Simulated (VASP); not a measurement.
Write the native input for VASP 6.6.1 that does the following.

| Quantity | Value |
| --- | --- |
| Task | relaxation of cell and atoms |
| Functional | PBEsol |
| Potentials or basis | VASP PAW PBE potentials, release 64 (Ca_sv, Si, I) |
| Cutoff | 600 eV |
| k mesh | 4 × 4 × 4 |
| Occupations | fermi-dirac, width 0.03 eV |
| Spin | no spin polarisation |
| Dipole correction | no |
| Further INCAR settings | ALGO = Normal; EDIFF = 1e-07; IBRION = 2; EDIFFG = -0.01; NSW = 100; ISIF = 3 |

The structure of CaSiI6 lies in POSCAR:

```
CaSiI6
1.0
    0.0000000000      5.6445048700      5.6445048700
    5.6445048700      0.0000000000      5.6445048700
    5.6445048700      5.6445048700      0.0000000000
Ca Si I
1 1 6
Direct
    0.5000000000      0.5000000000      0.5000000000
    0.0000000000      0.0000000000      0.0000000000
    0.7476230800      0.2523769200      0.2523769200
    0.2523769200      0.7476230800      0.7476230800
    0.2523769200      0.7476230800      0.2523769200
    0.7476230800      0.2523769200      0.7476230800
    0.2523769200      0.2523769200      0.7476230800
    0.7476230800      0.7476230800      0.2523769200
```

These files were run (other wordings do the same):

INCAR

```
  PREC = Accurate
  ENCUT = 600
  EDIFF = 1E-7
  ISMEAR = -1
  SIGMA = 0.03
  LREAL = False
  LASPH = True
  NELM = 80
  ALGO = Normal
  ISIF = 3
  LWAVE = False
  LCHARG = False
  GGA = PS
  IBRION = 2
  NSW = 100
  EDIFFG = -0.01
```

KPOINTS

```
Automatic mesh
0
Gamma
  4 4 4
```

Potentials or basis: VASP PAW PBE potentials, release 64 (Ca_sv, Si, I).

Launch:

```console
$ cat potpaw_PBE.64/Ca_sv/POTCAR potpaw_PBE.64/Si/POTCAR potpaw_PBE.64/I/POTCAR > POTCAR
$ mpirun -np 1 vasp_std > vasp.out
```

It gave:

| Quantity | Value |
| --- | --- |
| Relaxed volume | 47.24 Å³/atom |
| Relaxed cell | a = 8.115 Å, b = 8.115 Å, c = 8.115 Å, α = 60.00°, β = 60.00°, γ = 60.00° |
| Space group after relaxing (to 0.1 Å) | Fm-3m (No. 225) |
| Energy gained by relaxing | 150.7 meV/atom |
| Ionic steps | 5 |
| Pressure after relaxing | 0.0 GPa |
| Largest force after relaxing | 0.007 eV/Å |
| Band gap on the k mesh | zero (bands 28 and 29 overlap by 0.07 eV) |

Caveat: semilocal functionals underestimate gaps, and a narrow one can read as zero; the PAW data sets were made with another functional, which shifts forces and pressure a little; spin-orbit coupling is left out, which moves the levels of the heavy elements.

Wall time 15 min on 1 thread of Oxide Virtual Turin-like Processor (shared host), peak memory 0.67 GiB.
